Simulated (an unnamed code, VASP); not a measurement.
## Ni in VASP and in the unnamed code

```xyz
1
Lattice="2.1969 0.0000 0.0000 0.0000 2.1969 0.0000 0.0000 0.0000 2.1969" Properties=species:S:1:pos:R:3 pbc="T T T"
Ni    0.0000    0.0000    0.0000
```

Alike in both runs: task single point; functional LDA; k mesh 16 × 16 × 16; occupations fermi-dirac, width 0.1 eV; no spin polarisation.

|  | VASP | unnamed code |
| --- | --- | --- |
| version | VASP 6.6.1 | unnamed code |
| potentials or method | VASP PAW LDA potentials, release 64 (Ni), cutoff 600 eV | plane waves (420 eV) with PAW, scalar-relativistic |
| valence electrons in the cell | 10 | 18 |

The unnamed code gave:

```
pressure (GPa) : 19.1
```

**Question.** Estimate VASP's values.

**Answer.** Pressure (GPa): 18.7.

LDA's correlation is that of Perdew and Zunger in VASP and of Perdew and Wang (1992) in the unnamed code. VASP's potentials hold 10 valence electrons a cell and the unnamed code's 18, so a difference there can come from the potentials and not from the codes.

Time and hardware:

- unnamed code: 1.9 s of wall time on 2 threads of an Arm Neoverse V1, started by `dft run input.yaml --threads 2 --pin off --max-ram 5120MiB --backend cpu --events-out ev --progress --plain --runs-dir out`.

Each run was timed once on a host shared with other jobs, which can slow it. A time includes anything else that the run computed. The unnamed code was a development build.
